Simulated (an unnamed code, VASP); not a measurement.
## Two plane-wave programs on Zn2Ga2O3

File INCAR:

```
SYSTEM = Zn2Ga2O3
ALGO     = Fast           ! electronic algorithm
EDIFF    = 1E-6           ! SCF threshold, eV
ENCUT    = 520            ! plane-wave cutoff, eV
GGA      = PE             ! functional
ISIF     = 2              ! what is computed and relaxed
ISMEAR   = 0              ! smearing method
ISPIN    = 2              ! spin polarisation
LASPH    = .True.         ! aspherical terms in the spheres
LCHARG   = .False.        ! write CHGCAR
LORBIT   = 11             ! projections on sites
LREAL    = .False.        ! projectors in reciprocal space
LWAVE    = .False.        ! write WAVECAR
MAGMOM   = 0 0 0 0 1 1 1  ! initial moments
NBANDS   = 47             ! bands
NELM     = 150            ! most SCF steps
PREC     = Accurate       ! precision mode
SIGMA    = 0.1            ! smearing width, eV
```

KPOINTS

```
k-points
0
Gamma
  6 6 2
  0 0 0
```

The input POSCAR:

```
Zn2Ga2O3
1.0
    3.0019573640      0.0000000000      0.0000000000
   -1.5009786820      2.5997713383      0.0000000000
    0.0000000000      0.0000000000     11.7466462788
Zn Ga O
2 2 3
Direct
    0.3333333333      0.6666666667      0.5949196531
    0.6666666667      0.3333333333      0.4050803469
    0.3333333333      0.6666666667      0.1186663537
    0.6666666667      0.3333333333      0.8813336463
    0.3333333333      0.6666666667      0.8146576141
    0.6666666667      0.3333333333      0.1853423859
    0.0000000000      0.0000000000      0.0000000000
```

Input for the unnamed code:

```yaml
crystal:
  lattice:
    - [3.001957364, 0.0, 0.0]
    - [-1.500978682, 2.5997713383, 0.0]
    - [0.0, 0.0, 11.7466462788]
  atoms:
    - { symbol: Zn, position: [0.3333333333, 0.6666666667, 0.5949196531] }
    - { symbol: Zn, position: [0.6666666667, 0.3333333333, 0.4050803469] }
    - { symbol: Ga, position: [0.3333333333, 0.6666666667, 0.1186663537] }
    - { symbol: Ga, position: [0.6666666667, 0.3333333333, 0.8813336463] }
    - { symbol: O, position: [0.3333333333, 0.6666666667, 0.8146576141], spin: 1.0 }
    - { symbol: O, position: [0.6666666667, 0.3333333333, 0.1853423859], spin: 1.0 }
    - { symbol: O, position: [0.0, 0.0, 0.0], spin: 1.0 }
basis:
  ecutwfc: 420
kpoints:
  mp_grid: { grid: [6, 6, 2] }
hamiltonian:
  xc: pbe
scf:
  occupations: { method: gaussian, width: 0.1 }
  lower_state_search: "off"
output:
  forces: true
  stress: true
  eigenvalues: true
  populations: true
magnetization:
  spin_polarized: true
```

Change from the starting cell: species swapped into the Mg2H2O3 type (P-3m1, No. 164).

Alike in both runs: task single point; functional PBE; k mesh 6 × 6 × 2; occupations gaussian, width 0.1 eV; collinear spin.

```csv
,VASP,unnamed code
version,VASP 6.6.1,unnamed code
potentials or method,"VASP PAW PBE potentials, release 64 (Zn, Ga_d, O)","scalar-relativistic, plane waves, PAW"
plane-wave cutoff (eV),520,420
valence electrons in the cell,68,68
```

|  | VASP | unnamed code | unnamed code less VASP |
| --- | --- | --- | --- |
| gap on the k mesh at the Fermi level (eV) | none | none | - |
| pressure (GPa) | 2.1 | 1.6 | -0.52 |
| traceless stress, the component that is largest in VASP (GPa) | 2.30 | 2.57 | +0.263 |
| rms of the force components (eV/Å) | 0.048 | 0.032 | -0.0161 |
| net moment per atom (μB) | 0.03 | 0.03 | 0.000 |
| size of the moment on the site where the two differ most (μB) | 0.04 | 0.03 | -0.006 |

Site moments also hang on the region over which each program counts them. Atom by atom the forces differ by 0.017 eV/Å (rms over components). A gap of «none» marks a metal or a gap that the smearing closes. The functional is the same, so the differences come from potentials, cutoffs and numerics. The unnamed code's warnings: seeded moment not kept.

The k mesh is coarse, so the values compare programs but aren't converged.

Time and hardware:

|  | unnamed code | VASP |
| --- | --- | --- |
| wall time | 16 s | not given |
| run on | 1 thread | 1 core |
| processor | Intel Xeon at 2.7 GHz | virtual AMD Turin |
| launch command | `dft run input.yaml --threads 1 --pin off --max-ram 2560MiB --backend cpu --events-out ev --progress --plain --runs-dir out` | `mpirun -np 1 vasp_std > vasp.out` |

Each run was timed once on a shared host, so it is rough. A time includes anything else that the run computed. The unnamed code was a development build.
